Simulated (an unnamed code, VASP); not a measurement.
Al3GaN4: VASP beside the unnamed code

File POSCAR:

```
Al3GaN4
1.0
    4.4012372935      0.0000000000      0.0000000000
    0.0000000000      4.4012372935      0.0000000000
    0.0000000000      0.0000000000      4.4012372935
Al Ga N
3 1 4
Direct
    0.5059904007      0.4673861213     -0.0129588172
    0.4185604333      0.0732878645      0.4994135139
   -0.0259475037      0.5168449099      0.5169064293
   -0.0754344069      0.1010249522      0.0674759719
    0.7688130972      0.6559608579      0.1801045824
    0.8016719075      0.2495726798      0.6046510938
    0.2466593538      0.5902016402      0.8151875049
    0.3596867181      0.3457209742      0.3292197211
```

File INCAR.step1:

```
SYSTEM = Al3GaN4
PREC = Accurate
ENCUT = 520
ISMEAR = 0
SIGMA = 0.05
LREAL = .False.
LASPH = .True.
NELM = 60
NBANDS = 31
GGA = PE
ALGO = Normal
EDIFF = 1E-4
LWAVE = .True.
LCHARG = .False.
```

INCAR.step2

```
SYSTEM = Al3GaN4
PREC = Accurate
ENCUT = 520
EDIFF = 1E-7
ISMEAR = 0
SIGMA = 0.05
LREAL = .False.
LASPH = .True.
NELM = 60
ALGO = Normal
ISIF = 2
LWAVE = .False.
LCHARG = .False.
METAGGA = R2SCAN
LMIXTAU = .True.
NBANDS = 31
ISTART = 1
```

Contents of KPOINTS:

```
regular mesh
0
Gamma
  6 6 6
  0 0 0
```

Input for the unnamed code:

```yaml
crystal:
  lattice:
    - [4.4012372935, 0.0, 0.0]
    - [0.0, 4.4012372935, 0.0]
    - [0.0, 0.0, 4.4012372935]
  atoms:
    - { symbol: Al, position: [0.5059904007, 0.4673861213, -0.0129588172] }
    - { symbol: Al, position: [0.4185604333, 0.0732878645, 0.4994135139] }
    - { symbol: Al, position: [-0.0259475037, 0.5168449099, 0.5169064293] }
    - { symbol: Ga, position: [-0.0754344069, 0.1010249522, 0.0674759719] }
    - { symbol: "N", position: [0.7688130972, 0.6559608579, 0.1801045824] }
    - { symbol: "N", position: [0.8016719075, 0.2495726798, 0.6046510938] }
    - { symbol: "N", position: [0.2466593538, 0.5902016402, 0.8151875049] }
    - { symbol: "N", position: [0.3596867181, 0.3457209742, 0.3292197211] }
basis:
  ecutwfc: 500
kpoints:
  mp_grid: { grid: [6, 6, 6] }
hamiltonian:
  xc: r2scan
scf:
  occupations: { method: gaussian, width: 0.05 }
output:
  forces: true
  stress: true
  eigenvalues: true
```

Change from the starting cell: all atoms moved at random (sigma 0.3 Å a component).

Alike in both runs: task single point; functional r2SCAN; k mesh 6 × 6 × 6; occupations gaussian, width 0.05 eV; no spin polarisation.

|  | VASP | unnamed code |
| --- | --- | --- |
| version | VASP 6.6.1 | unnamed code |
| potentials or method | VASP PAW PBE potentials, release 64 (Al, Ga_d, N) | scalar-relativistic, plane waves, PAW |
| plane-wave cutoff (eV) | 520 | 500 |
| valence electrons in the cell | 42 | 42 |

|  | VASP | unnamed code | unnamed code less VASP |
| --- | --- | --- | --- |
| gap on the k mesh at the Fermi level (eV) | none | none | - |
| rms of the force components (eV/Å) | 8.919 | 8.858 | -0.0615 |

VASP's potentials were made for PBE, not for r2SCAN. Atom by atom the forces differ by 0.074 eV/Å (rms over components). A gap of «none» marks a metal or a gap that the smearing closes. The functional is the same, so the differences come from potentials, cutoffs and numerics.

Time and hardware:

- unnamed code: 33 s of wall time on 2 threads of an Intel Xeon Platinum 8259CL (Skylake/Cascade Lake), started by `dft run input.yaml --threads 2 --pin off --max-ram 5120MiB --backend cpu --events-out ev --progress --plain --runs-dir out`.

Each time is that of a single run on a shared host, so it is rough. A run may also have computed things that aren't shown. The unnamed code was a development build. These times show the scale of the cost.
